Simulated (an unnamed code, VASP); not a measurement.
**BAs in VASP and in the unnamed code**

```xyz
2
Lattice="0.0000 2.3885 2.3885 2.3885 0.0000 2.3885 2.3885 2.3885 0.0000" Properties=species:S:1:pos:R:3 pbc="T T T"
B     0.0000    0.0000    0.0000
As    1.1943    1.1943    1.1943
```

Alike in both runs: task single point; functional PBE; dispersion D3(BJ); k mesh 6 × 6 × 6; occupations gaussian, width 0.1 eV; no spin polarisation.

|  | VASP | unnamed code |
| --- | --- | --- |
| version | VASP 6.6.1 | unnamed code |
| potentials or method | VASP PAW PBE potentials, release 64 (B, As) | scalar-relativistic, plane waves, PAW |
| plane-wave cutoff (eV) | 500 | 420 |
| valence electrons in the cell | 8 | 18 |

|  | VASP | unnamed code | unnamed code less VASP |
| --- | --- | --- | --- |
| gap on the k mesh at the Fermi level (eV) | 1.27 | 1.28 | +0.008 |
| least direct gap on the mesh (eV) | 3.27 | 3.28 | +0.005 |
| pressure (GPa) | -0.4 | -1.1 | -0.66 |

VASP's potentials hold 8 valence electrons a cell and the unnamed code's 18, so a difference there can come from the potentials and not from the codes.

Time and hardware:

- unnamed code: 0.32 s of wall time on 1 thread of an AMD EPYC 9R45 (Zen 5), started by `dft run input.yaml --threads 1 --pin off --max-ram 3072MiB --backend cpu --events-out ev --progress --plain --runs-dir out`.

Each time is that of a single run on a host shared with other jobs, which can slow it. A time includes anything else that the run computed. The unnamed code was a development build.
